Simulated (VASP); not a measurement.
# CaI (P-6m2) in VASP: further runs

Runs on CaI. Level: LDA. Tasks: single point.

All numbers are computed with VASP 6.6.1; they aren't measurements. Logs are shortened: lines on timing, memory, paths and dates and some standing lists are left out, and cuts for length are marked.

## Step 1: The cell of the first run

It takes space group P-6m2 (No. 187, hexagonal). Conventional cell: a = 4.183 Å, b = 4.183 Å, c = 4.617 Å, α = 90.00°, β = 90.00°, γ = 120.00°. Within 4.4 Å of Ca (site symmetry -6m2) lie 6 I at 3.34 Å and 6 Ca at 4.18 Å. Within 4.4 Å of I (site symmetry -6m2) lie 6 Ca at 3.34 Å and 6 I at 4.18 Å.

## Step 2: Single point, LDA

Input file INCAR:

```
ALGO = Normal ; EDIFF = 1E-6
ENCUT = 500 ; GGA_COMPAT = F
ISIF = 2 ; ISMEAR = 1
LASPH = T ; LCHARG = F
LREAL = F ; LWAVE = F
NBANDS = 16 ; NELM = 120
PREC = Accurate ; SIGMA = 0.05
```

Input file KPOINTS:

```
k-points
0
Gamma
  8 8 6
```

Input file POSCAR:

```
CaI
1.0
    4.1833577417      0.0000000000      0.0000000000
   -2.0916788708      3.6228946172      0.0000000000
    0.0000000000      0.0000000000      4.6165502758
Ca I
1 1
Direct
    0.0000000000      0.0000000000      0.5000000000
    0.6666666667      0.3333333333      0.0000000000
```

Potentials or basis: VASP PAW LDA potentials, release 64 (Ca_sv, I).

Command:

```sh
> cat potpaw_LDA.64/Ca_sv/POTCAR potpaw_LDA.64/I/POTCAR > POTCAR
> mpirun -np 1 vasp_std > vasp.out
```

OUTCAR:

```text
EDIFF = 1E-6
   ENCUT = 500
   ISIF = 2
   ISMEAR = 1
   LASPH = T
   LREAL = F
   NELM = 120
   PREC = Accurate

 ion  position               nearest neighbor table
   1  0.000  0.000  0.500-   2 3.34   2 3.34   2 3.34   2 3.34   2 3.34   2 3.34
   2  0.667  0.333  0.000-   1 3.34   1 3.34   1 3.34   1 3.34   1 3.34   1 3.34

  LATTYP: Found a hexagonal cell.
 ALAT       =     4.1833577417
 C/A-ratio  =     1.1035513960

  Lattice vectors:

 A1 = (   4.1833577417,   0.0000000000,   0.0000000000)
 A2 = (  -2.0916788708,   3.6228946172,   0.0000000000)
 A3 = (   0.0000000000,   0.0000000000,   4.6165502758)

Analysis of symmetry for initial positions (statically):
=====================================================================
 Subroutine PRICEL returns:
 Original cell was already a primitive cell.

 Routine SETGRP: Setting up the symmetry group for a
 hexagonal supercell.

 Subroutine GETGRP returns: Found 12 space group operations
 (whereof 12 operations were pure point group operations)
 out of a pool of 24 trial point group operations.

The static configuration has the point symmetry D_3h.

Analysis of symmetry for dynamics (positions and initial velocities):
=====================================================================
 Subroutine PRICEL returns:
 Original cell was already a primitive cell.

 Routine SETGRP: Setting up the symmetry group for a
 hexagonal supercell.

 Subroutine GETGRP returns: Found 12 space group operations
 (whereof 12 operations were pure point group operations)
 out of a pool of 24 trial point group operations.

The dynamic configuration has the point symmetry D_3h.

 Subroutine INISYM returns: Found 12 space group operations
 (whereof 12 operations are pure point group operations),
 and found     1 'primitive' translations

----------------------------------------------------------------------------------------

                                     Primitive cell

  volume of cell :      69.9678

  direct lattice vectors                    reciprocal lattice vectors
     4.183357742  0.000000000  0.000000000     0.239042430  0.138011191  0.000000000
    -2.091678871  3.622894617  0.000000000     0.000000000  0.276022381  0.000000000
     0.000000000  0.000000000  4.616550276     0.000000000  0.000000000  0.216611959

  length of vectors
     4.183357742  4.183358209  4.616550276     0.276022412  0.276022381  0.216611959

  position of ions in fractional coordinates (direct lattice)
     0.000000000  0.000000000  0.500000000
     0.666666667  0.333333333  0.000000000

  ion indices of the primitive-cell ions
   primitive index   ion index
                 1           1
                 2           2

----------------------------------------------------------------------------------------

 KPOINTS: k-points

Automatic generation of k-mesh.
 Grid dimensions read from file:
 generate k-points for:    8    8    6

 Generating k-lattice:

  Cartesian coordinates                     Fractional coordinates (reciprocal lattice)
     0.029880304  0.017251399  0.000000000     0.125000000  0.000000000  0.000000000
     0.000000000  0.034502798  0.000000000     0.000000000  0.125000000  0.000000000
     0.000000000  0.000000000  0.036101993     0.000000000  0.000000000  0.166666667

  Length of vectors
     0.034502802  0.034502798  0.036101993

  Shift w.r.t. Gamma in fractional coordinates (k-lattice)
     0.000000000  0.000000000  0.000000000

 Subroutine IBZKPT returns following result:
 ===========================================

 Found     40 irreducible k-points:

 Following reciprocal coordinates:
            Coordinates               Weight
  0.000000  0.000000  0.000000      1.000000
  0.125000 -0.000000  0.000000      6.000000
  0.250000 -0.000000  0.000000      6.000000
  0.375000  0.000000  0.000000      6.000000
  0.500000 -0.000000  0.000000      3.000000
  0.125000  0.125000  0.000000      6.000000
[... 16 lines left out ...]
  0.250000 -0.000000  0.333333     12.000000
  0.375000  0.000000  0.333333     12.000000
 [... further k-points ...]
   k-points           NKPTS =     40   k-points in BZ     NKDIM =     40   number of bands    NBANDS=     16
   number of dos      NEDOS =    301   number of ions     NIONS =      2
   total plane-waves  NPLWV =  36864
   dimension x,y,z NGX =    32 NGY =   32 NGZ =   36
   dimension x,y,z NGXF=    64 NGYF=   64 NGZF=   72
   ions per type =               1   1
   NGX,Y,Z   is equivalent  to a cutoff of  12.72, 12.72, 12.96 a.u.
   NGXF,Y,Z  is equivalent  to a cutoff of  25.43, 25.43, 25.93 a.u.
 SYSTEM =  unknown system
   PREC   = accura    normal or accurate (medium, high low for compatibility)
   ISTART =      0    job   : 0-new  1-cont  2-samecut
   ICHARG =      2    charge: 1-file 2-atom 10-const
   ISPIN  =      1    spin polarized calculation?
   LNONCOLLINEAR =      F non collinear calculations
   LSORBIT =      F    spin-orbit coupling
   LASPH  =      T    aspherical Exc in radial PAW
   ENCUT  =  500.0 eV  36.75 Ry    6.06 a.u.   7.63  7.63  8.42*2*pi/ulx,y,z
   NELM   =    120;   NELMIN=  2; NELMDL= -5     # of ELM steps
   EDIFF  = 0.1E-05   stopping-criterion for ELM
   LREAL  =      F    real-space projection
   EDIFFG = 0.1E-04   stopping-criterion for IOM
   NSW    =      0    number of steps for IOM
   IBRION =     -1    ionic relax: 0-MD 1-quasi-New 2-CG
   NFREE  =      0    steps in history (QN), initial steepest desc. (CG)
   ISIF   =      2    stress and relaxation
   ISYM   =      2    0-nonsym 1-usesym 2-fastsym
   POTIM  = 0.5000    time-step for ionic-motion
   TEBEG  =    0.0;   TEEND  =   0.0 temperature during run
   PSTRESS=    0.0 pullay stress
   NELECT =      17.0000    total number of electrons
   NUPDOWN=      -1.0000    fix difference up-down
   EMIN   =  10.00;   EMAX   =-10.00  energy-range for DOS
   EFERMI =   0.00;   METHOD = LEGACY
   ISMEAR =     1;   SIGMA  =   0.05  broadening in eV -4-tet -1-fermi 0-gaus
   EFERMI_NEDOS =   21; number of points for ismear=-14 and -15
   IALGO  =     38    algorithm
   IMIX   =      4    mixing-type and parameters
     AMIX     =   0.40;   BMIX     =  1.00
     AMIX_MAG =   1.60;   BMIX_MAG =  1.00
  volume/ion in A,a.u.               =      34.98       236.08
  Fermi-wavevector in a.u.,A,eV,Ry     =   1.021547  1.930444 14.198474  1.043558
  Thomas-Fermi vector in A             =   2.155178
   LORBIT       =      0    0 simple, 1 ext, 2 COOP (PROOUT), +10 PAW based schemes
   GGA     = CA    functional components
   LHFCALC =     F    Hartree Fock is set to
   AEXX    =    0.0000 exact exchange contribution
   IVDW    =     0    specifies the selected vdW correction
   LEPSILON=     F    determine dielectric tensor
   LRPA    =     F    only Hartree local field effects (RPA)
 non-spin polarized calculation
 Methfessel and Paxton  Order N= 1 SIGMA  =   0.05
  energy-cutoff  :      500.00
  volume of cell :       69.97
 maximum number of plane-waves:      1847
 NGX is ok and might be reduce to    32

 number of electron      17.0000000 magnetization

 Free energy of the ion-electron system (eV)
  ---------------------------------------------------
  ext. energy  EPLUGINS =         0.00000000
  ---------------------------------------------------
  free energy    TOTEN  =        -6.32596869 eV

  energy without entropy =       -6.32577177  energy(sigma->0) =       -6.32590305

 E-fermi :   5.1774     XC(G=0):  -8.8751

 val. band max:        5.1306019336   @ k =   0.5000  -0.0000   0.1667
 cond. band min:       5.1865084831   @ k =   0.2500   0.1250   0.3333
 fundamental gap:      0.0559065495
 Fermi energy:         5.1774267458

 k-point     1 :       0.0000    0.0000    0.0000
  band No.  band energies     occupation
      1     -36.8219      2.00000
      2     -18.1694      2.00000
      3     -18.0823      2.00000
      4     -18.0823      2.00000
      5      -9.8762      2.00000
      6       0.4395      2.00000
[... 8 lines left out ...]
     15      10.0611      0.00000
     16      10.4581      0.00000

 k-point     2 :       0.1250   -0.0000    0.0000
  band No.  band energies     occupation
      1     -36.8213      2.00000
      2     -18.1678      2.00000
      3     -18.0920      2.00000
      4     -18.0845      2.00000
      5      -9.8139      2.00000
      6       0.4595      2.00000
[... 8 lines left out ...]
     15       9.7484      0.00000
     16      10.8322      0.00000

 k-point     3 :       0.2500   -0.0000    0.0000
  band No.  band energies     occupation
      1     -36.8198      2.00000
      2     -18.1641      2.00000
      3     -18.1152      2.00000
      4     -18.0897      2.00000
      5      -9.6565      2.00000
      6      -0.0307      2.00000
[... 8 lines left out ...]
     15       9.8394      0.00000
     16      10.7430      0.00000

 k-point     4 :       0.3750    0.0000    0.0000
  band No.  band energies     occupation
      1     -36.8184      2.00000
      2     -18.1603      2.00000
      3     -18.1382      2.00000
      4     -18.0949      2.00000
      5      -9.4875      2.00000
      6      -0.8112      2.00000
[... 8 lines left out ...]
     15       9.5060      0.00000
     16      10.4365      0.00000
[... 324 lines left out ...]
 k-point    22 :       0.1250   -0.0000    0.3333
  band No.  band energies     occupation
      1     -36.8208      2.00000
      2     -18.1878      2.00000
      3     -18.0901      2.00000
      4     -18.0831      2.00000
      5      -9.6793      2.00000
      6      -0.8578      2.00000
[... 8 lines left out ...]
     15       9.5110      0.00000
     16      10.8571      0.00000

 k-point    23 :       0.2500   -0.0000    0.3333
  band No.  band energies     occupation
      1     -36.8194      2.00000
      2     -18.1816      2.00000
      3     -18.1119      2.00000
      4     -18.0882      2.00000
      5      -9.5592      2.00000
      6      -0.5973      2.00000
[... 8 lines left out ...]
     15       9.3681      0.00000
     16      10.8559      0.00000

 k-point    24 :       0.3750    0.0000    0.3333
  band No.  band energies     occupation
      1     -36.8179      2.00000
      2     -18.1753      2.00000
      3     -18.1335      2.00000
      4     -18.0933      2.00000
      5      -9.4306      2.00000
      6      -0.5703      2.00000
[... 8 lines left out ...]
     15       9.1727      0.00000
     16      10.2197      0.00000

 [... further k-points ...]
[... 5 lines left out ...]
  --------------------------------------------------------------------------------------
  -------------------------------------------------------------------------------------
  Total       -1.5110950     -1.5110954     -1.5346652     -0.0000000      0.0000000      0.0000000
  in kB      -34.6022281    -34.6022384    -35.1419578     -0.0000000      0.0000000      0.0000000
  external PRESSURE =     -34.7821414 kB  Pullay stress =       0.0000000 kB

 VOLUME and BASIS-vectors are now :
 -----------------------------------------------------------------------------
  energy-cutoff  :      500.00
  volume of cell :       69.97
      direct lattice vectors                 reciprocal lattice vectors
     4.183357742  0.000000000  0.000000000     0.239042430  0.138011191  0.000000000
    -2.091678871  3.622894617  0.000000000     0.000000000  0.276022381  0.000000000
     0.000000000  0.000000000  4.616550276     0.000000000  0.000000000  0.216611959

 POSITION                                       TOTAL-FORCE (eV/Angst)
 -----------------------------------------------------------------------------------
      0.00000      0.00000      2.30828         0.000000     -0.000000      0.000000
      2.09168      1.20763      0.00000        -0.000000      0.000000      0.000000
 -----------------------------------------------------------------------------------
    total drift:                               -0.000000     -0.000002      0.000000

  FREE ENERGIE OF THE ION-ELECTRON SYSTEM (eV)
  ---------------------------------------------------
  free  energy   TOTEN  =        -6.3259686908 eV

  energy  without entropy=       -6.3257717710  energy(sigma->0) =       -6.32590305
```

Wall time 20 s (1 thread of Intel Xeon 8481C, shared host); peak memory 0.18 GiB.

Results:

| Quantity | Value |
| --- | --- |
| Free energy | -6.3260 eV |
| Pressure | -3.5 GPa |
| Band gap on the k mesh | zero (an odd number of electrons rules out a gap without spin polarisation) |

Caveat: the cell stands under tension; spin-orbit coupling is left out, which moves the levels of the heavy elements; an odd number of electrons without spin polarisation forces a metal; a magnetic or distorted state may lie lower.

## Step 3: Single point, LDA

This run uses another cell than the first one, of 36.80 Å³/atom.

Input file INCAR:

```
ALGO     = Normal         # electronic algorithm
EDIFF    = 1E-6           # SCF threshold, eV
ENCUT    = 500            # plane-wave cutoff, eV
GGA      = CA             # functional
GGA_COMPAT= False        
ISIF     = 2              # what is computed and relaxed
ISMEAR   = 1              # smearing method
LASPH    = True           # aspherical terms in the spheres
LCHARG   = False          # write CHGCAR
LREAL    = False          # projectors in reciprocal space
LWAVE    = False          # write WAVECAR
NBANDS   = 16             # bands
NELM     = 120            # most SCF steps
PREC     = Accurate       # precision mode
SIGMA    = 0.05           # smearing width, eV
```

KPOINTS is that of step 2.

Input file POSCAR:

```
CaI
1.0
    4.2545774731      0.0000000000      0.0000000000
   -2.1272887366      3.6845727231      0.0000000000
    0.0000000000      0.0000000000      4.6951449099
Ca I
1 1
Direct
    0.0000000000      0.0000000000      0.5000000000
    0.6666666667      0.3333333333      0.0000000000
```

Potentials or basis: VASP PAW LDA potentials, release 64 (Ca_sv, I).

Command:

```sh
> cat potpaw_LDA.64/Ca_sv/POTCAR potpaw_LDA.64/I/POTCAR > POTCAR
> mpirun -np 1 vasp_std > vasp.out
```

It took 25 s on 1 thread of Intel Xeon 8481C, shared host; peak memory 0.19 GiB.

The run converged. Its results:

```yaml
Free_energy: -6.2403 eV
Pressure: -4.1 GPa
Band_gap_on_the_k_mesh: zero (an odd number of electrons rules out a gap without spin polarisation)
```

Levels at points of the mesh, in eV from the Fermi level:
```tsv
k point	band 5	band 6	band 7	band 8	band 9	band 10	band 11	band 12	band 13	band 14
(0.00, 0.00, 0.00)	-14.91	-4.68	-3.61	-3.61	-1.56	0.43	2.01	2.01	2.18	2.18
(0.50, 0.00, 0.00)	-14.51	-6.09	-4.51	-4.05	-0.08	0.88	1.79	1.98	2.60	2.92
(0.00, 0.00, 0.50)	-14.74	-6.29	-3.51	-3.51	1.21	1.35	1.35	1.87	2.00	2.00
(0.50, 0.00, 0.50)	-14.46	-5.70	-5.39	-4.16	-0.51	1.48	2.02	2.86	3.02	3.17
```

Caveat: the cell stands under tension; spin-orbit coupling is left out, which moves the levels of the heavy elements; an odd number of electrons without spin polarisation forces a metal; a magnetic or distorted state may lie lower.

(Continued in part 2 of 2.)

The gap in the log of VASP goes by the Fermi energy; the results here count the filled bands.